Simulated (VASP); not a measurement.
Runs of VASP 6.6.1 on Pd. The structure is that of space group P6_3/mmc (No. 194), or close to it. The cells are those of the table. This isn't the form of Pd at room conditions, which is fcc.

```csv
task,spin,cell,k mesh,cutoff (eV),smearing,gap on the mesh (eV),pressure (GPa),moment (μB)
single point,collinear,"a = 2.788, b = 2.788, c = 4.692 Å, angles 90.0, 90.0, 120.0°, 2 atoms",15 × 15 × 8,520,fermi-dirac 0.05 eV,none,-12.8,0.00
single point,off,"a = 2.726, b = 2.726, c = 4.550 Å, angles 90.0, 90.0, 120.0°, 2 atoms",13 × 13 × 7,500,fermi-dirac 0.1 eV,none,-0.3,-
single point,collinear,"a = 2.822, b = 2.822, c = 4.749 Å, angles 90.0, 90.0, 120.0°, 2 atoms",15 × 15 × 8,520,fermi-dirac 0.05 eV,none,(a),0.00
relaxation of cell and atoms,off,"relaxed from a = 2.751, b = 2.751, c = 4.492 Å, angles 90.0, 90.0, 120.0°, 2 atoms",13 × 13 × 7,500,fermi-dirac 0.1 eV,none,0.0,-
single point,collinear,"a = 2.717, b = 2.717, c = 4.573 Å, angles 90.0, 90.0, 120.0°, 2 atoms",22 × 22 × 11,520,fermi-dirac 0.05 eV,none,-0.3,0.00
```

Alike in all rows: level PBEsol; potentials or basis VASP PAW PBE potentials, release 64 (Pd).

Estimate the missing entries.

(a) -16.9.

Caveats: the PAW data sets were made with another functional, which shifts forces and pressure a little; the cell stands under tension (at least some runs).

A k mesh can miss the band edges, and the runs leave out spin-orbit coupling on Pd.

A gap of «none» marks levels without a gap at the run's occupations.

Wall-clock times with 2 atoms in the input: PBEsol single point (4 runs), 33 s to 1.8 min each; PBEsol cell relaxation, 3.2 min. They ran on one MPI rank of various Intel Xeon processors. Launch command: `mpirun -np 1 vasp_std > vasp.out`. The times give a sense of scale, and aren't a controlled comparison. The hosts were shared with other jobs.
